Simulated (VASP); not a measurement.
Wanted: the native input for a VASP 6.6.1 run.

* Task: single point
* Functional: PBE
* Potentials or basis: VASP PAW PBE potentials, release 64 (Au)
* Cutoff: 400 eV
* k mesh: 9 × 7 × 1
* Occupations: gaussian, width 0.1 eV
* Spin: no spin polarisation
* Dipole correction: yes
* Further INCAR settings: ALGO = Normal; EDIFF = 1e-06; NBANDS = 30; NELMDL = -8

The structure of Au lies in POSCAR:

```
Au
1.0
    2.9402049729      0.0000000000      0.0000000000
    0.0000000000      4.1580777488      0.0000000000
    0.0000000000      0.0000000000     21.3471429244
Au
4
Direct
    0.5000000000      0.5000000000      0.1873787052
    0.0000000000      0.0000000000      0.2562451803
    0.5000000000      0.5000000000      0.3323141264
    0.0000000000      0.0000000000      0.3910192082
```

The input as run:

INCAR

```
SYSTEM = Au
  PREC = Accurate
  ENCUT = 400
  EDIFF = 1E-6
  ISMEAR = 0
  SIGMA = 0.1
  LREAL = .FALSE.
  LASPH = .TRUE.
  NELM = 120
  ALGO = Normal
  ISIF = 2
  LWAVE = .FALSE.
  LCHARG = .TRUE.
  LDIPOL = .TRUE.
  IDIPOL = 3
  DIPOL = 0.5 0.5 0.292
  GGA = PE
  LELF = .TRUE.
  LVHAR = .TRUE.
  LVACPOTAV = .TRUE.
  NBANDS = 30
  GGA_COMPAT = .FALSE.
  NELMDL = -8
```

KPOINTS

```
regular mesh
0
G
  9 7 1
  0 0 0
```

Potentials or basis: VASP PAW PBE potentials, release 64 (Au).

The run is started by

```bash
$ cat potpaw_PBE.64/Au/POTCAR > POTCAR
$ mpirun -np 1 vasp_std > vasp.out
```

It gave:

```
Largest force          : 0.601 eV/Å
Band gap on the k mesh : zero (bands 22 and 23 overlap by 2.77 eV)
```

Caveat: spin-orbit coupling is left out, which moves the levels of the heavy elements.

It took 4.4 min on 1 thread of Intel Xeon 8481C, with other jobs on the host, peak memory 0.29 GiB.
